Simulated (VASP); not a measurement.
# SbMo3 (Fm-3m) in VASP: notebook, part 2 of 2

VASP 6.6.1. The steps go on from the part before.

**3. Relaxation of cell and atoms, PBE**

This run uses another cell than the first one, of 20.58 Å³/atom.

The input, INCAR:

```
ALGO = Normal
EDIFF = 1E-7
EDIFFG = -0.04
ENCUT = 500
GGA = PE
GGA_COMPAT = False
IBRION = 2
ISIF = 3
ISMEAR = 0
LASPH = True
LCHARG = False
LREAL = False
LWAVE = False
NELM = 120
NELMIN = 4
NSW = 90
PREC = Accurate
SIGMA = 0.1
```

The input, KPOINTS:

```
k-points
0
Gamma
  4 4 4
```

The input, POSCAR:

```
SbMo3
1.0
    0.0000000000      3.4525174514      3.4525174514
    3.4525174514      0.0000000000      3.4525174514
    3.4525174514      3.4525174514      0.0000000000
Sb Mo
1 3
Direct
    0.0000000000      0.0000000000      0.0000000000
    0.5000000000      0.5000000000      0.5000000000
    0.2500000000      0.2500000000      0.2500000000
    0.7500000000      0.7500000000      0.7500000000
```

Potentials or basis: VASP PAW PBE potentials, release 64 (Sb, Mo_sv).

Command:

```sh
$ cat potpaw_PBE.64/Sb/POTCAR potpaw_PBE.64/Mo_sv/POTCAR > POTCAR
$ mpirun -np 1 vasp_std > vasp.out
```

OUTCAR:

```text
EDIFF = 1E-7
   EDIFFG = -0.04
   ENCUT = 500
   GGA = PE
   IBRION = 2
   ISIF = 3
   ISMEAR = 0
   LASPH = True
   LREAL = False
   NELM = 120
   NELMIN = 4
   NSW = 90
   PREC = Accurate

 ion  position               nearest neighbor table
   1  0.000  0.000  0.000-   4 2.99   4 2.99   4 2.99   3 2.99   4 2.99   3 2.99   3 2.99   3 2.99
                             2 3.45   2 3.45   2 3.45   2 3.45   2 3.45   2 3.45
   2  0.500  0.500  0.500-   3 2.99   3 2.99   3 2.99   3 2.99   4 2.99   4 2.99   4 2.99   4 2.99
                             1 3.45   1 3.45   1 3.45   1 3.45   1 3.45   1 3.45
   3  0.250  0.250  0.250-   1 2.99   1 2.99   1 2.99   1 2.99   2 2.99   2 2.99   2 2.99   2 2.99
                             4 3.45   4 3.45   4 3.45   4 3.45   4 3.45   4 3.45
   4  0.750  0.750  0.750-   2 2.99   2 2.99   2 2.99   1 2.99   2 2.99   1 2.99   1 2.99   1 2.99
                             3 3.45   3 3.45   3 3.45   3 3.45   3 3.45   3 3.45

  LATTYP: Found a face centered cubic cell.
 ALAT       =     6.9050349028

  Lattice vectors:

 A1 = (   0.0000000000,   3.4525174514,   3.4525174514)
 A2 = (   3.4525174514,   0.0000000000,   3.4525174514)
 A3 = (   3.4525174514,   3.4525174514,   0.0000000000)

Analysis of symmetry for initial positions (statically):
=====================================================================
 Subroutine PRICEL returns:
 Original cell was already a primitive cell.

 Routine SETGRP: Setting up the symmetry group for a
 face centered cubic supercell.

 Subroutine GETGRP returns: Found 48 space group operations
 (whereof 48 operations were pure point group operations)
 out of a pool of 48 trial point group operations.

The static configuration has the point symmetry O_h .

Analysis of symmetry for dynamics (positions and initial velocities):
=====================================================================
 Subroutine PRICEL returns:
 Original cell was already a primitive cell.

 Routine SETGRP: Setting up the symmetry group for a
 face centered cubic supercell.

 Subroutine GETGRP returns: Found 48 space group operations
 (whereof 48 operations were pure point group operations)
 out of a pool of 48 trial point group operations.

The dynamic configuration has the point symmetry O_h .

 Subroutine INISYM returns: Found 48 space group operations
 (whereof 48 operations are pure point group operations),
 and found     1 'primitive' translations

[... 92 lines left out ...]
   NELECT =      47.0000    total number of electrons
   NUPDOWN=      -1.0000    fix difference up-down
   EMIN   =  10.00;   EMAX   =-10.00  energy-range for DOS
   EFERMI =   0.00;   METHOD = LEGACY
   ISMEAR =     0;   SIGMA  =   0.10  broadening in eV -4-tet -1-fermi 0-gaus
   EFERMI_NEDOS =   21; number of points for ismear=-14 and -15
   IALGO  =     38    algorithm
   IMIX   =      4    mixing-type and parameters
     AMIX     =   0.40;   BMIX     =  1.00
     AMIX_MAG =   1.60;   BMIX_MAG =  1.00
  volume/ion in A,a.u.               =      20.58       138.86
  Fermi-wavevector in a.u.,A,eV,Ry     =   1.358193  2.566613 25.098516  1.844689
  Thomas-Fermi vector in A             =   2.485047
   LORBIT       =      0    0 simple, 1 ext, 2 COOP (PROOUT), +10 PAW based schemes
   GGA     = PE    functional components
   LHFCALC =     F    Hartree Fock is set to
   AEXX    =    0.0000 exact exchange contribution
   IVDW    =     0    specifies the selected vdW correction
   LEPSILON=     F    determine dielectric tensor
   LRPA    =     F    only Hartree local field effects (RPA)
 conjugate gradient relaxation of ions
 non-spin polarized calculation
 Gauss-broadening in eV      SIGMA  =   0.10
  energy-cutoff  :      500.00
  volume of cell :       82.31
 maximum number of plane-waves:      2120
   NGX = 17   NGY = 17   NGZ = 17

--------------------------------------- Ionic step        1  -------------------------------------------

 number of electron      46.9999997 magnetization

 Free energy of the ion-electron system (eV)
  ---------------------------------------------------
  ext. energy  EPLUGINS =         0.00000000
  ---------------------------------------------------
  free energy    TOTEN  =       -34.15121418 eV

  energy without entropy =      -34.10720114  energy(sigma->0) =      -34.12920766

 E-fermi :   9.7010     XC(G=0): -11.7653

 val. band max:        9.6984074263   @ k =   0.5000   0.2500   0.0000
 cond. band min:       9.7270827432   @ k =  -0.2500   0.5000   0.2500
 fundamental gap:      0.0286753169
 Fermi energy:         9.7009617736

 k-point     1 :       0.0000    0.0000    0.0000
  band No.  band energies     occupation
      1     -51.8102      2.00000
      2     -51.2589      2.00000
      3     -51.2470      2.00000
      4     -25.8609      2.00000
      5     -25.8609      2.00000
      6     -25.8609      2.00000
[... 388 lines left out ...]
--------------------------------------- Ionic step        5  -------------------------------------------

 number of electron      46.9999996 magnetization

 Free energy of the ion-electron system (eV)
  ---------------------------------------------------
  ext. energy  EPLUGINS =         0.00000000
  ---------------------------------------------------
  free energy    TOTEN  =       -35.61465995 eV

  energy without entropy =      -35.56830601  energy(sigma->0) =      -35.59148298

 E-fermi :  12.6486     XC(G=0): -12.7946

 val. band max:       12.6400894816   @ k =   0.5000   0.5000   0.0000
 cond. band min:      12.6615835611   @ k =   0.5000   0.2500   0.0000
 fundamental gap:      0.0214940795
 Fermi energy:        12.6485515183

 k-point     1 :       0.0000    0.0000    0.0000
  band No.  band energies     occupation
      1     -48.9462      2.00000
      2     -48.1059      2.00000
      3     -48.0780      2.00000
      4     -23.0918      2.00000
      5     -23.0918      2.00000
      6     -23.0918      2.00000
[... 268 lines left out ...]
  FREE ENERGIE OF THE ION-ELECTRON SYSTEM (eV)
  ---------------------------------------------------
  free  energy   TOTEN  =       -35.6146599541 eV

  energy  without entropy=      -35.5683060149  energy(sigma->0) =      -35.59148298

 reached required accuracy - stopping structural energy minimisation
```

OSZICAR:

```text
N       E                     dE             d eps       ncg     rms          rms(c)
DAV:   1     0.517483550304E+03    0.51748E+03   -0.27079E+04   472   0.156E+03
DAV:   2    -0.154447909574E+02   -0.53293E+03   -0.52341E+03   504   0.488E+02
DAV:   3    -0.355000642825E+02   -0.20055E+02   -0.18869E+02   632   0.828E+01
[... 64 lines left out ...]
DAV:   5    -0.356147035946E+02   -0.14046E-03   -0.26557E-03   500   0.213E-01    0.516E-02
DAV:   6    -0.356146556816E+02    0.47913E-04   -0.19592E-04   476   0.846E-02    0.413E-02
DAV:   7    -0.356146586988E+02   -0.30171E-05   -0.32384E-05   604   0.242E-02    0.130E-02
DAV:   8    -0.356146600228E+02   -0.13240E-05   -0.19136E-05   536   0.179E-02    0.646E-03
DAV:   9    -0.356146599541E+02    0.68714E-07   -0.49706E-07   396   0.354E-03
   5 F= -.35614660E+02 E0= -.35591483E+02  d E =-.146345E+01
```

CONTCAR:

```text
SbMo3
   1.00000000000000
     0.0000000000000000    3.2325959807151348    3.2325959807151348
     3.2325959807151348    0.0000000000000000    3.2325959807151348
     3.2325959807151348    3.2325959807151348   -0.0000000000000000
  Sb              Mo
     1     3
Direct
     0.0000000000000000    0.0000000000000000    0.0000000000000000
     0.5000000000000000    0.5000000000000000    0.5000000000000000
     0.2500000000000000    0.2500000000000000    0.2500000000000000
     0.7500000000000000    0.7500000000000000    0.7500000000000000

  0.00000000E+00  0.00000000E+00  0.00000000E+00
  0.00000000E+00  0.00000000E+00  0.00000000E+00
  0.00000000E+00  0.00000000E+00  0.00000000E+00
  0.00000000E+00  0.00000000E+00  0.00000000E+00
```

It took 61 s on 1 thread of Intel Xeon 8481C, shared host; peak memory 0.22 GiB.

Results:

| Item | Value |
| --- | --- |
| Free energy | -35.6147 eV |
| Relaxed volume | 16.89 Å³/atom |
| Relaxed cell | a = 4.572 Å, b = 4.572 Å, c = 4.572 Å, α = 60.00°, β = 60.00°, γ = 60.00° |
| Space group after relaxing (to 0.1 Å) | Fm-3m (No. 225) |
| Pressure after relaxing | 0.0 GPa |
| Band gap on the k mesh | zero (an odd number of electrons rules out a gap without spin polarisation) |

Final structure:
```
Sb Mo
1.0
     0.00000    3.23260    3.23260
     3.23260    0.00000    3.23260
     3.23260    3.23260    0.00000
Sb Mo
1 3
Direct
  0.00000 0.00000 0.00000
  0.50000 0.50000 0.50000
  0.25000 0.25000 0.25000
  0.75000 0.75000 0.75000
```

Levels at points of the mesh, in eV from the Fermi level:
| k point | band 21 | band 22 | band 23 | band 24 | band 25 | band 26 |
| --- | --- | --- | --- | --- | --- | --- |
| (0.00, 0.00, 0.00) | -2.23 | -0.06 | 1.07 | 1.07 | 1.07 | 1.38 |
| (0.50, 0.00, 0.00) | -1.76 | -0.84 | -0.83 | -0.83 | 0.78 | 0.78 |
| (0.50, 0.50, 0.00) | -2.53 | -1.36 | -0.34 | -0.34 | -0.01 | 0.78 |

Caveat: the k points lie up to 0.42 Å⁻¹ apart in the final cell, too coarse for converged energies and pressures of a metal; the volume moved by over 15 % at a fixed basis, so the end points are rough; spin-orbit coupling is left out, which moves the levels of the heavy elements.

**4. Single point, PBE**

This run uses another cell than the first one, of 16.77 Å³/atom.

The input, INCAR:

```
PREC     = Accurate       # precision mode
ENCUT    = 500            # plane-wave cutoff, eV
EDIFF    = 1E-6           # SCF threshold, eV
ISMEAR   = 0              # smearing method
SIGMA    = 0.1            # smearing width, eV
LREAL    = False          # projectors in reciprocal space
LASPH    = True           # aspherical terms in the spheres
NELM     = 120            # most SCF steps
ALGO     = Normal         # electronic algorithm
ISIF     = 2              # what is computed and relaxed
LWAVE    = False          # write WAVECAR
LCHARG   = False          # write CHGCAR
GGA      = PE             # functional
NBANDS   = 32             # bands
GGA_COMPAT= False
```

The input, KPOINTS:

```
regular mesh
0
Gamma
  6 6 6
```

The input, POSCAR:

```
SbMo3
1.0
    0.0000000000      3.2249402602      3.2249402602
    3.2249402602      0.0000000000      3.2249402602
    3.2249402602      3.2249402602      0.0000000000
Sb Mo
1 3
Direct
    0.0000000000      0.0000000000      0.0000000000
    0.5000000000      0.5000000000      0.5000000000
    0.2500000000      0.2500000000      0.2500000000
    0.7500000000      0.7500000000      0.7500000000
```

Potentials or basis: VASP PAW PBE potentials, release 64 (Sb, Mo_sv).

Command:

```sh
$ cat potpaw_PBE.64/Sb/POTCAR potpaw_PBE.64/Mo_sv/POTCAR > POTCAR
$ mpirun -np 1 vasp_std > vasp.out
```

OUTCAR:

```text
PREC = Accurate
   ENCUT = 500
   EDIFF = 1E-6
   ISMEAR = 0
   LREAL = False
   LASPH = True
   NELM = 120
   ISIF = 2
   GGA = PE

 ion  position               nearest neighbor table
   1  0.000  0.000  0.000-   4 2.79   3 2.79   4 2.79   3 2.79   4 2.79   4 2.79   3 2.79   3 2.79
                             2 3.22   2 3.22   2 3.22   2 3.22   2 3.22   2 3.22
   2  0.500  0.500  0.500-   3 2.79   4 2.79   3 2.79   3 2.79   4 2.79   3 2.79   4 2.79   4 2.79
                             1 3.22   1 3.22   1 3.22   1 3.22   1 3.22   1 3.22
   3  0.250  0.250  0.250-   1 2.79   2 2.79   1 2.79   1 2.79   2 2.79   1 2.79   2 2.79   2 2.79
                             4 3.22   4 3.22   4 3.22   4 3.22   4 3.22   4 3.22
   4  0.750  0.750  0.750-   2 2.79   1 2.79   2 2.79   1 2.79   2 2.79   2 2.79   1 2.79   1 2.79
                             3 3.22   3 3.22   3 3.22   3 3.22   3 3.22   3 3.22

  LATTYP: Found a face centered cubic cell.
 ALAT       =     6.4498805204

  Lattice vectors:

 A1 = (   0.0000000000,   3.2249402602,   3.2249402602)
 A2 = (   3.2249402602,   0.0000000000,   3.2249402602)
 A3 = (   3.2249402602,   3.2249402602,   0.0000000000)

Analysis of symmetry for initial positions (statically):
=====================================================================
[... 172 lines left out ...]
 fundamental gap:      0.0559457083
 Fermi energy:        12.7072320110

 k-point     1 :       0.0000    0.0000    0.0000
  band No.  band energies     occupation
      1     -48.7294      2.00000
      2     -48.0399      2.00000
      3     -48.0160      2.00000
      4     -22.8976      2.00000
      5     -22.8976      2.00000
      6     -22.8976      2.00000
[... 549 lines left out ...]
     31      15.3413      0.00000
     32      18.3770      0.00000

------------------------ aborting loop because EDIFF is reached ----------------------------------------

  FORCE on cell =-STRESS in cart. coord.  units (eV):
  Direction    XX          YY          ZZ          XY          YZ          ZX
  --------------------------------------------------------------------------------------
  -------------------------------------------------------------------------------------
  Total        0.0638490      0.0638490      0.0638490      0.0000000      0.0000000      0.0000000
  in kB        1.5249989      1.5249989      1.5249989      0.0000000      0.0000000      0.0000000
  external PRESSURE =       1.5249989 kB  Pullay stress =       0.0000000 kB

 VOLUME and BASIS-vectors are now :
 -----------------------------------------------------------------------------
  energy-cutoff  :      500.00
  volume of cell :       67.08
      direct lattice vectors                 reciprocal lattice vectors
     0.000000000  3.224940260  3.224940260    -0.155041632  0.155041632  0.155041632
     3.224940260  0.000000000  3.224940260     0.155041632 -0.155041632  0.155041632
     3.224940260  3.224940260  0.000000000     0.155041632  0.155041632 -0.155041632

 POSITION                                       TOTAL-FORCE (eV/Angst)
 -----------------------------------------------------------------------------------
      0.00000      0.00000      0.00000         0.000000      0.000000     -0.000000
      3.22494      3.22494      3.22494         0.000000      0.000000     -0.000000
      1.61247      1.61247      1.61247        -0.000000     -0.000000     -0.000000
      4.83741      4.83741      4.83741         0.000000      0.000000      0.000000
 -----------------------------------------------------------------------------------
    total drift:                                0.000000      0.000000      0.000000

  FREE ENERGIE OF THE ION-ELECTRON SYSTEM (eV)
  ---------------------------------------------------
  free  energy   TOTEN  =       -35.8050494565 eV

  energy  without entropy=      -35.7896048779  energy(sigma->0) =      -35.79732717
```

stdout:

```text
POSCAR found type information on POSCAR SbMo
 POSCAR found :  2 types and       4 ions
 scaLAPACK will be used
 LDA part: xc-table for (Slater+PW92), standard interpolation
 POSCAR, INCAR and KPOINTS ok, starting setup
 FFT: planning ... GRIDC
 FFT: planning ... GRID_SOFT
 FFT: planning ... GRID
 WAVECAR not read
 entering main loop
```

It took 32 s on 1 thread of Intel Xeon 8481C, shared host; peak memory 0.21 GiB.

What came out:

| Quantity | Value |
| --- | --- |
| Free energy | -35.8050 eV |
| Pressure | 0.2 GPa |
| Band gap on the k mesh | zero (an odd number of electrons rules out a gap without spin polarisation) |

Levels at points of the mesh, in eV from the Fermi level:
| k point | band 21 | band 22 | band 23 | band 24 | band 25 | band 26 | band 27 | band 28 |
| --- | --- | --- | --- | --- | --- | --- | --- | --- |
| (0.00, 0.00, 0.00) | -2.15 | 0.05 | 1.10 | 1.10 | 1.10 | 1.49 | 1.49 | 2.30 |
| (0.50, 0.00, 0.00) | -1.74 | -0.81 | -0.81 | -0.81 | 0.89 | 0.89 | 1.38 | 1.39 |
| (0.50, 0.50, 0.00) | -2.53 | -1.26 | -0.30 | -0.30 | 0.12 | 0.80 | 1.21 | 1.99 |

Caveat: spin-orbit coupling is left out, which moves the levels of the heavy elements.

**5. Single point, PBE**

This run uses another cell than the first one, of 20.58 Å³/atom.

The input, INCAR:

```
SYSTEM = SbMo3
PREC = Accurate ; ENCUT = 500
EDIFF = 1E-6 ; ISMEAR = 0
SIGMA = 0.1 ; LREAL = .False.
LASPH = .True. ; NELM = 120
ALGO = Normal ; ISIF = 2
LWAVE = .False. ; LCHARG = .False.
GGA = PE ; NBANDS = 32
GGA_COMPAT = .False.
```

The input, KPOINTS:

```
regular mesh
0
Gamma
  4 4 4
  0 0 0
```

The input, POSCAR:

```
SbMo3
1.0
    0.0000000000      3.4525174514      3.4525174514
    3.4525174514      0.0000000000      3.4525174514
    3.4525174514      3.4525174514      0.0000000000
Sb Mo
1 3
Direct
    0.0000000000      0.0000000000      0.0000000000
    0.5000000000      0.5000000000      0.5000000000
    0.2500000000      0.2500000000      0.2500000000
    0.7500000000      0.7500000000      0.7500000000
```

Command:

```sh
$ cat potpaw_PBE.64/Sb/POTCAR potpaw_PBE.64/Mo_sv/POTCAR > POTCAR
$ mpirun -np 1 vasp_std > vasp.out
```

It took 30 s on 1 thread of Intel Xeon 8481C, shared host; peak memory 0.21 GiB.

It converged, with:

| Quantity | Value |
| --- | --- |
| Free energy | -34.1512 eV |
| Pressure | -26.3 GPa |
| Band gap on the k mesh | zero (an odd number of electrons rules out a gap without spin polarisation) |

Levels at points of the mesh, in eV from the Fermi level:
```
           k point  band 20  band 21  band 22  band 23  band 24  band 25  band 26  band 27
(0.00, 0.00, 0.00)    -1.73    -1.73    -1.02     0.83     0.83     0.83     1.12     1.12
(0.50, 0.00, 0.00)    -1.34    -1.34    -0.76    -0.56    -0.56     0.65     0.65     1.00
(0.50, 0.50, 0.00)    -2.03    -1.77    -0.83    -0.29    -0.29    -0.10     0.63     0.89
```

Caveat: the k points lie up to 0.39 Å⁻¹ apart, too coarse for converged energies and pressures of a metal; spin-orbit coupling is left out, which moves the levels of the heavy elements.

**6. The runs side by side**

| task | cell | k mesh | gap on the mesh (eV) | pressure (GPa) | relaxed volume (Å³/atom) |
| --- | --- | --- | --- | --- | --- |
| relaxation of cell and atoms | relaxed from a = 4.572 Å, angles 60.0°, 4 atoms | 6 × 6 × 6 | none | 0.0 | 16.78 |
| relaxation of cell and atoms | relaxed from a = 4.883 Å, angles 60.0°, 4 atoms | 4 × 4 × 4 | none | 0.0 | 16.89 |
| single point | a = 4.561 Å, angles 60.0°, 4 atoms | 6 × 6 × 6 | none | 0.2 | - |
| single point | a = 4.883 Å, angles 60.0°, 4 atoms | 4 × 4 × 4 | none | -26.3 | - |

Alike in all rows: level PBE; potentials or basis VASP PAW PBE potentials, release 64 (Sb, Mo_sv); no spin polarisation; cutoff (eV) 500; smearing gaussian 0.1 eV.

Caveats: some runs use coarse meshes; spin-orbit coupling is left out, which moves the levels of the heavy elements; the volume moved by over 15 % at a fixed basis, so the end points are rough (at least some runs).

Total energies depend on the potentials used, so only differences within one code and one set of settings carry meaning.

The gap in the log of VASP goes by the Fermi energy; the results here count the filled bands.